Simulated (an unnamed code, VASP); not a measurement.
Given: the input of a run of VASP 6.6.1 on Sc.

File INCAR:

```
SYSTEM = Sc
PREC = Accurate ; ENCUT = 600
EDIFF = 1E-6 ; ISMEAR = -1
SIGMA = 0.05 ; LREAL = .FALSE.
LASPH = .TRUE. ; NELM = 100
ALGO = Fast ; ISIF = 3
LWAVE = .FALSE. ; LCHARG = .FALSE.
GGA = RE ; IBRION = 2
NSW = 60 ; EDIFFG = -0.01
```

The input KPOINTS:

```
Automatic mesh
0
G
  10 10 10
  0 0 0
```

File POSCAR:

```
Sc
1.0
    3.2019616822      0.0000000000      0.0000000000
    1.5021078373      2.8441406042      0.0000000000
    1.5489936237      0.9264468030      2.6741812389
Sc
1
Direct
    0.0000000000      0.0000000000      0.0000000000
```

Potentials or basis: VASP PAW PBE potentials, release 64 (Sc_sv).

Command:

```console
$ cat potpaw_PBE.64/Sc_sv/POTCAR > POTCAR
$ mpirun -np 1 vasp_std > vasp.out
```

Question: Translate it to the unnamed code. Potentials there: unnamed-code PAW.

Answer: As run (the cutoff follows the program's own potentials):

input.yaml

```yaml
crystal:
  lattice:
    - [3.2019616822, 0.0, 0.0]
    - [1.5021078373, 2.8441406042, 0.0]
    - [1.5489936237, 0.926446803, 2.6741812389]
  atoms:
    - { symbol: Sc, position: [0.0, 0.0, 0.0] }
hamiltonian:
  xc: revpbe
  pseudopotentials: { kind: paw }
kpoints:
  mp_grid: { grid: [10, 10, 10] }
scf:
  occupations: { method: fermi_dirac, width: 0.05 }
output:
  forces: true
  stress: true
  eigenvalues: true
relax:
  f_tol: 0.01
  max_steps: 40
  cell: { stress_tol: 0.05 }
```

Potentials or basis: unnamed-code PAW.

Command:

```bash
$ dft run input.yaml --threads 2 --pin off --max-ram 5632MiB --backend cpu --events-out ev --progress --plain --runs-dir out
```

Both were run:

|  | VASP | unnamed code | unnamed code less VASP |
| --- | --- | --- | --- |
| gap on the k mesh at the Fermi level, each at its own relaxed structure (eV) | none | none | - |
| relaxed volume (Å³/atom) | 25.47 | 25.44 | -0.031 |
| relaxed length of the cell vector where the two differ most in proportion (Å) | 3.310 | 3.302 | -0.0080 |

VASP's potentials were made for PBE, not for revPBE. A gap of «none» marks a metal or a gap that the smearing closes.

Noted on the unnamed code's run: the plane-wave basis is chosen anew once the cell has moved, so the energies of steps on either side of that aren't comparable.

Run times:

|  | VASP | unnamed code |
| --- | --- | --- |
| wall time | not given | 21 s |
| run on | 1 core | 2 threads |
| processor | Intel Xeon 6975P-C (Granite Rapids) | Intel Xeon Platinum 8488C (Sapphire Rapids) |
| launch command | `mpirun -np 1 vasp_std > vasp.out` | `dft run input.yaml --threads 2 --pin off --max-ram 5632MiB --backend cpu --events-out ev --progress --plain --runs-dir out` |

Each run was timed once on a shared host, so it is rough. The unnamed code's time covers its whole relaxation, of 6 steps. The unnamed code was a development build. These times show the scale of the cost.
